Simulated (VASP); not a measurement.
Tl: single point with PBE

Tl:

```
CELL_PARAMETERS angstrom
3.31477 0.00000 0.00000
0.00000 3.31477 0.00000
0.00000 0.00000 3.31477
ATOMIC_POSITIONS crystal
Tl 0.00000 0.00000 0.00000
```

This cell differs from its parent crystal: volume scaled by 1.06.

- Program: VASP 6.6.1
- Task: single point
- Functional: PBE
- Potentials or basis: VASP PAW PBE potentials, release 64 (Tl_d)
- Cutoff: 520 eV
- k mesh: 13 × 13 × 13
- Occupations: fermi-dirac, width 0.08 eV
- Spin: no spin polarisation

```json
{"Pressure": "-1.1 GPa"}
```

Levels at points of the mesh, in eV from the Fermi level:
| k point | band 3 | band 4 | band 5 | band 6 | band 7 | band 8 | band 9 | band 10 |
| --- | --- | --- | --- | --- | --- | --- | --- | --- |
| (0.00, 0.00, 0.00) | -11.33 | -11.33 | -11.33 | -9.05 | 6.11 | 6.11 | 6.11 | 8.55 |

It took 43 s on 1 thread of Intel(R) Xeon(R) Platinum 8175M CPU @ 2.50GHz (Skylake/Cascade Lake) (shared host), peak memory 0.17 GiB.

Caveat: spin-orbit coupling is left out, which moves the levels of the heavy elements.
